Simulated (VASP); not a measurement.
## Mg9Zn7Si16P32: single point with PBEsol

The system is Mg9Zn7Si16P32.

```
CELL_PARAMETERS angstrom
11.13094 -0.00006 -0.00001
-0.00006 11.13094 -0.00001
-0.00001 -0.00001 10.24192
ATOMIC_POSITIONS crystal
Mg 0.99682 0.00149 0.00154
Mg 0.00011 0.49824 0.99870
Mg 0.50321 0.99926 0.00456
Mg 0.99951 0.25079 0.24878
Mg 0.50011 0.75521 0.24612
Mg 0.75003 0.00139 0.75041
Mg 0.74848 0.50162 0.75480
Mg 0.25268 0.25325 0.49866
Mg 0.74931 0.25036 0.50325
Zn 0.49963 0.49987 0.99945
Zn 0.99805 0.75235 0.24614
Zn 0.49978 0.24937 0.24886
Zn 0.25379 0.00114 0.75238
Zn 0.24991 0.50053 0.75096
Zn 0.24947 0.75286 0.49921
Zn 0.74959 0.74860 0.50078
Si 0.99818 0.00100 0.50001
Si 0.99901 0.50166 0.50218
Si 0.50019 0.00079 0.50190
Si 0.49910 0.49943 0.49965
Si 0.25499 0.00233 0.25390
Si 0.25138 0.50131 0.24908
Si 0.74970 0.00109 0.25009
Si 0.74952 0.50283 0.24947
Si 0.25344 0.25229 0.00132
Si 0.24768 0.74762 0.99984
Si 0.74860 0.24753 0.00177
Si 0.75146 0.75247 0.99883
Si 0.00306 0.24937 0.74988
Si 0.99943 0.75199 0.74707
Si 0.49809 0.24875 0.75189
Si 0.50279 0.74830 0.75123
P 0.14135 0.12634 0.12406
P 0.14135 0.62385 0.12461
P 0.63872 0.12539 0.12779
P 0.64123 0.62314 0.12317
P 0.11118 0.12417 0.62246
P 0.11034 0.62748 0.62621
P 0.60803 0.12530 0.62575
P 0.60947 0.62407 0.62431
P 0.36190 0.37344 0.12367
P 0.36474 0.87439 0.12572
P 0.86040 0.37674 0.12266
P 0.85899 0.87477 0.12268
P 0.37559 0.10931 0.37385
P 0.37383 0.60740 0.37540
P 0.87683 0.10783 0.37566
P 0.87553 0.61116 0.37103
P 0.12057 0.39129 0.38032
P 0.12571 0.88789 0.37538
P 0.62430 0.38780 0.37370
P 0.62672 0.88839 0.37592
P 0.12756 0.36002 0.87373
P 0.12337 0.86029 0.87907
P 0.62807 0.36207 0.87404
P 0.62727 0.85822 0.87538
P 0.38505 0.37519 0.62674
P 0.39184 0.87343 0.62634
P 0.89076 0.37533 0.62474
P 0.89225 0.87700 0.62305
P 0.37742 0.14116 0.87610
P 0.37758 0.64092 0.87552
P 0.87621 0.14037 0.87189
P 0.87057 0.64044 0.87128
```

```
Program                : VASP 6.6.1
Task                   : single point
Functional             : PBEsol
Potentials or basis    : VASP PAW PBE potentials, release 64 (Mg, Zn, Si, P)
Cutoff                 : 520 eV
k mesh                 : 1 × 1 × 1, shifted
Occupations            : fermi-dirac, width 0.05 eV
Spin                   : no spin polarisation
Dipole correction      : no
Further INCAR settings : LREAL = Auto; ALGO = Normal; EDIFF = 1e-06; NBANDS = 201; ISYM = 0
```

```
Pressure               : 0.4 GPa
Largest force          : 1.778 eV/Å
Band gap on the k mesh : 1.76 eV
```

Forces on the atoms (eV/Å):
```
Mg   0.322  0.056 -0.046
Mg   0.009  0.356 -0.244
Mg  -0.172 -0.004 -0.436
Mg   0.036  0.056  0.080
Mg   0.227 -0.867  0.421
Mg  -0.022 -0.218 -0.172
Mg   0.100 -0.135 -0.586
Mg  -0.287 -0.270 -0.131
Mg   0.092 -0.109 -0.225
Zn   0.093 -0.041 -0.005
Zn   0.192 -0.074  0.145
Zn  -0.045  0.095  0.089
Zn  -0.168 -0.142 -0.026
Zn   0.021  0.179  0.009
Zn   0.077 -0.203  0.085
Zn   0.142  0.027 -0.057
Si   0.695 -0.344 -0.151
Si  -0.030  0.277 -0.046
Si   0.107 -0.322 -0.253
Si  -0.219 -0.275  0.071
Si  -0.728 -0.722 -0.911
Si  -0.380 -0.571  0.443
Si   0.133 -0.348  0.317
Si  -0.028 -0.606 -0.159
Si  -0.453 -0.437 -0.406
Si   0.635  0.498  0.148
Si   0.315  0.442 -0.214
Si  -0.185 -0.765  0.029
Si  -0.035  0.145 -0.267
Si   0.028 -0.136  0.486
Si   0.236  0.696 -0.207
Si  -0.085  0.184 -0.149
P    0.894 -0.109  0.229
P   -0.311  0.459  0.371
P    0.168  0.541  0.379
P   -0.225  0.041 -0.483
P    0.157 -0.465  0.554
P    0.753 -0.181 -0.160
P   -0.583  0.072  0.120
P    0.115  0.405 -0.452
P    0.800  0.489  0.365
P   -1.743  0.201 -0.286
P   -0.947 -0.258  0.220
P   -0.034 -0.196  0.731
P    0.956  0.423  0.158
P   -0.193  0.628  0.287
P   -0.375 -0.174 -0.213
P    0.044  0.806  0.412
P    0.563  0.695 -0.709
P   -0.007 -0.229 -0.159
P   -0.407  0.291 -0.330
P    0.398  0.317  0.523
P    0.481 -0.009 -0.243
P    0.495  0.016 -0.729
P   -1.095 -0.677  0.584
P   -0.260 -0.227 -0.072
P    0.754  0.691  0.508
P   -0.796  0.122 -0.006
P    0.594  0.061  0.379
P   -0.516 -0.680 -0.221
P   -0.626 -0.363 -0.021
P   -0.311 -0.890  0.047
P   -0.208  0.798  0.325
P    0.844  0.981  0.260
```

Stress tensor (GPa, compression positive):
```
 0.16 -0.22  0.44
-0.22  0.22 -0.06
 0.44 -0.06  0.86
```

Levels at points of the mesh, in eV from the valence-band top:
```tsv
k point	band 159	band 160	band 161	band 162	band 163	band 164	band 165	band 166	band 167	band 168
(0.25, 0.25, 0.25)	-0.32	-0.26	-0.17	-0.16	0.00	1.76	1.94	2.00	2.29	2.32
```

It took 29 min on 1 thread of Intel(R) Xeon(R) Processor (Emerald Rapids), on a shared host, peak memory 1.2 GiB.

Caveat: the PAW data sets were made with another functional, which shifts forces and pressure a little; a shifted mesh leaves out Γ, where band edges can lie. A k mesh can miss the band edges.
